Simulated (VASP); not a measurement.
# ScNb (Fm-3m) in VASP: single point with LDA

Aim: the single point of ScNb with LDA.

Program: VASP 6.6.1. These are calculated values, not measurements. Logs are shortened: lines on timing, memory, paths and dates and some standing lists are left out, and cuts for length are marked.

### Step 1. The cell of the first run

Symmetry: Fm-3m, No. 225, cubic system. Conventional cell: a = 5.099 Å, b = 5.099 Å, c = 5.099 Å, α = 90.00°, β = 90.00°, γ = 90.00°. Nb (site symmetry m-3m) has 6 Sc at 2.55 Å within 3.4 Å. Within 3.4 Å of Sc (site symmetry m-3m) lie 6 Nb at 2.55 Å.

### Step 2. Single point, LDA

POSCAR reads:

```
ScNb
1.0
    0.0000000000      2.5496530000      2.5496530000
    2.5496530000      0.0000000000      2.5496530000
    2.5496530000      2.5496530000      0.0000000000
Nb Sc
1 1
Direct
    0.5000000000      0.5000000000      0.5000000000
    0.0000000000      0.0000000000      0.0000000000
```

INCAR.step1 reads:

```
PREC = Accurate ; ENCUT = 400
EDIFF = 1E-6 ; ISMEAR = -1
SIGMA = 0.1 ; LREAL = F
LASPH = T ; NELM = 120
ALGO = Normal ; ISIF = 2
LWAVE = F ; LCHARG = T
LMAXMIX = 4 ; NBANDS = 19
GGA_COMPAT = F ; NEDOS = 2001
LORBIT = 11
```

KPOINTS.step1 reads:

```
Automatic mesh
0
Gamma
  11 11 11
```

INCAR.step2 reads:

```
PREC = Accurate ; ENCUT = 400
EDIFF = 1E-6 ; ISMEAR = -5
SIGMA = 0.1 ; LREAL = F
LASPH = T ; NELM = 120
ALGO = Normal ; ISIF = 2
LWAVE = F ; LCHARG = F
LMAXMIX = 4 ; LORBIT = 11
NBANDS = 19 ; NEDOS = 2001
ICHARG = 11 ; GGA_COMPAT = F
```

KPOINTS.step2 reads:

```
Automatic mesh
0
Gamma
  17 17 17
```

Potentials or basis: VASP PAW LDA potentials, release 64 (Nb_sv, Sc_sv).

Run with:

```
cat potpaw_LDA.64/Nb_sv/POTCAR potpaw_LDA.64/Sc_sv/POTCAR > POTCAR
cp INCAR.step1 INCAR
cp KPOINTS.step1 KPOINTS
mpirun -np 1 vasp_std > vasp.out
cp INCAR.step2 INCAR
cp KPOINTS.step2 KPOINTS
mpirun -np 1 vasp_std > vasp.out
```

OUTCAR:

```text
PREC = Accurate
   ENCUT = 400
   EDIFF = 1E-6
   ISMEAR = -5
   LREAL = F
   LASPH = T
   NELM = 120
   ISIF = 2
   LORBIT = 11
   ICHARG = 11

 ion  position               nearest neighbor table
   1  0.500  0.500  0.500-   2 2.55   2 2.55   2 2.55   2 2.55   2 2.55   2 2.55
   2  0.000  0.000  0.000-   1 2.55   1 2.55   1 2.55   1 2.55   1 2.55   1 2.55

  LATTYP: Found a face centered cubic cell.
 ALAT       =     5.0993060000

  Lattice vectors:

 A1 = (   0.0000000000,   2.5496530000,   2.5496530000)
 A2 = (   2.5496530000,   0.0000000000,   2.5496530000)
 A3 = (   2.5496530000,   2.5496530000,   0.0000000000)

Analysis of symmetry for initial positions (statically):
=====================================================================
 Subroutine PRICEL returns:
 Original cell was already a primitive cell.

 Routine SETGRP: Setting up the symmetry group for a
 face centered cubic supercell.

 Subroutine GETGRP returns: Found 48 space group operations
 (whereof 48 operations were pure point group operations)
 out of a pool of 48 trial point group operations.

The static configuration has the point symmetry O_h .

Analysis of symmetry for dynamics (positions and initial velocities):
=====================================================================
 Subroutine PRICEL returns:
 Original cell was already a primitive cell.

 Routine SETGRP: Setting up the symmetry group for a
 face centered cubic supercell.

 Subroutine GETGRP returns: Found 48 space group operations
 (whereof 48 operations were pure point group operations)
 out of a pool of 48 trial point group operations.

The dynamic configuration has the point symmetry O_h .

 Subroutine INISYM returns: Found 48 space group operations
 (whereof 48 operations are pure point group operations),
 and found     1 'primitive' translations

----------------------------------------------------------------------------------------

                                     Primitive cell

  volume of cell :      33.1492

  direct lattice vectors                    reciprocal lattice vectors
     0.000000000  2.549653000  2.549653000    -0.196105117  0.196105117  0.196105117
     2.549653000  0.000000000  2.549653000     0.196105117 -0.196105117  0.196105117
[... 80 lines left out ...]
   ICHARG =     11    charge: 1-file 2-atom 10-const
   ISPIN  =      1    spin polarized calculation?
   LNONCOLLINEAR =      F non collinear calculations
   LSORBIT =      F    spin-orbit coupling
   LASPH  =      T    aspherical Exc in radial PAW
   ENCUT  =  400.0 eV  29.40 Ry    5.42 a.u.   5.88  5.88  5.88*2*pi/ulx,y,z
   NELM   =    120;   NELMIN=  2; NELMDL=  0     # of ELM steps
   EDIFF  = 0.1E-05   stopping-criterion for ELM
   LREAL  =      F    real-space projection
[... 7 lines left out ...]
   TEBEG  =    0.0;   TEEND  =   0.0 temperature during run
   PSTRESS=    0.0 pullay stress
   NELECT =      24.0000    total number of electrons
   NUPDOWN=      -1.0000    fix difference up-down
   EMIN   =  10.00;   EMAX   =-10.00  energy-range for DOS
   EFERMI =   0.00;   METHOD = LEGACY
   ISMEAR =    -5;   SIGMA  =   0.10  broadening in eV -4-tet -1-fermi 0-gaus
   EFERMI_NEDOS =   21; number of points for ismear=-14 and -15
   IALGO  =     38    algorithm
   IMIX   =      4    mixing-type and parameters
     AMIX     =   0.40;   BMIX     =  1.00
     AMIX_MAG =   1.60;   BMIX_MAG =  1.00
  volume/ion in A,a.u.               =      16.57       111.85
  Fermi-wavevector in a.u.,A,eV,Ry     =   1.470012  2.777920 29.401303  2.160935
  Thomas-Fermi vector in A             =   2.585320
   LORBIT       =     11    0 simple, 1 ext, 2 COOP (PROOUT), +10 PAW based schemes
   GGA     = CA    functional components
   LHFCALC =     F    Hartree Fock is set to
   AEXX    =    0.0000 exact exchange contribution
   IVDW    =     0    specifies the selected vdW correction
   LEPSILON=     F    determine dielectric tensor
   LRPA    =     F    only Hartree local field effects (RPA)
 non-spin polarized calculation
 Fermi weights with tetrahedron method with Bloechl corrections
  energy-cutoff  :      400.00
  volume of cell :       33.15
 maximum number of plane-waves:       612

 number of electron      23.9999997 magnetization

 Free energy of the ion-electron system (eV)
  ---------------------------------------------------
  ext. energy  EPLUGINS =         0.00000000
  ---------------------------------------------------
  free energy    TOTEN  =       -15.35782478 eV

  energy without entropy =      -15.35782478  energy(sigma->0) =      -15.35782478

 E-fermi :   9.0600     XC(G=0): -12.4487

 val. band max:        9.1070815001   @ k =  -0.4118   0.4706   0.0588
 cond. band min:       9.0273891663   @ k =  -0.2941   0.2353   0.0000
 fundamental gap:     -0.0796923338
 Fermi energy:         9.0599632318

 k-point     1 :       0.0000    0.0000    0.0000
  band No.  band energies     occupation
      1     -44.8447      2.00000
      2     -38.3078      2.00000
      3     -21.2353      2.00000
      4     -21.2353      2.00000
      5     -21.2353      2.00000
      6     -17.2842      2.00000
[... 505 lines left out ...]
      6     -17.3740      2.00000
[... 11 lines left out ...]
     18      16.3823      0.00000
     19      17.1194      0.00000

 [... further k-points ...]

------------------------ aborting loop because EDIFF is reached ----------------------------------------

  FORCE on cell =-STRESS in cart. coord.  units (eV):
  Direction    XX          YY          ZZ          XY          YZ          ZX
  --------------------------------------------------------------------------------------
  -------------------------------------------------------------------------------------
  Total        4.4396272      4.4396272      4.4396272      0.0000000      0.0000000      0.0000000
  in kB      214.5773410    214.5773410    214.5773410      0.0000000      0.0000000      0.0000000
  external PRESSURE =     214.5773410 kB  Pullay stress =       0.0000000 kB

 VOLUME and BASIS-vectors are now :
 -----------------------------------------------------------------------------
  energy-cutoff  :      400.00
  volume of cell :       33.15
      direct lattice vectors                 reciprocal lattice vectors
     0.000000000  2.549653000  2.549653000    -0.196105117  0.196105117  0.196105117
     2.549653000  0.000000000  2.549653000     0.196105117 -0.196105117  0.196105117
     2.549653000  2.549653000  0.000000000     0.196105117  0.196105117 -0.196105117

 POSITION                                       TOTAL-FORCE (eV/Angst)
 -----------------------------------------------------------------------------------
      2.54965      2.54965      2.54965         0.000000      0.000000      0.000000
      0.00000      0.00000      0.00000        -0.000000     -0.000000     -0.000000
 -----------------------------------------------------------------------------------
    total drift:                                0.000000     -0.000000     -0.000000

  FREE ENERGIE OF THE ION-ELECTRON SYSTEM (eV)
  ---------------------------------------------------
  free  energy   TOTEN  =       -15.3578247754 eV

  energy  without entropy=      -15.3578247754  energy(sigma->0) =      -15.35782478

 total charge

# of ion       s       p       d       tot
------------------------------------------
    1        2.186   5.933   2.989  11.109
    2        2.384   6.180   1.670  10.234
--------------------------------------------------
tot          4.570  12.114   4.659  21.342
```

OUTCAR.step1:

```text
PREC = Accurate
   ENCUT = 400
   EDIFF = 1E-6
   ISMEAR = -1
   LREAL = F
[... 752 lines left out ...]
    total drift:                                0.000000     -0.000000     -0.000000

  FREE ENERGIE OF THE ION-ELECTRON SYSTEM (eV)
  ---------------------------------------------------
  free  energy   TOTEN  =       -15.4057647991 eV

  energy  without entropy=      -15.3088722360  energy(sigma->0) =      -15.35731852

 total charge

# of ion       s       p       d       tot
------------------------------------------
    1        2.188   5.933   2.984  11.105
    2        2.382   6.180   1.676  10.237
--------------------------------------------------
tot          4.570  12.113   4.660  21.343
```

Run time: 53 s. Hardware: 1 thread of Intel Xeon 8481C, shared host; peak memory 0.18 GiB.

Results:

```
Valence electrons inside the program's atomic spheres : Nb 11.11; Sc 10.23
```

Levels at points of the mesh, in eV from the Fermi level:
```csv
k point,band 8,band 9,band 10,band 11,band 12,band 13,band 14,band 15,band 16,band 17
"(0.00, 0.00, 0.00)",-26.34,-5.42,-2.24,-2.24,-2.24,-2.17,-2.17,6.51,6.51,6.51
```
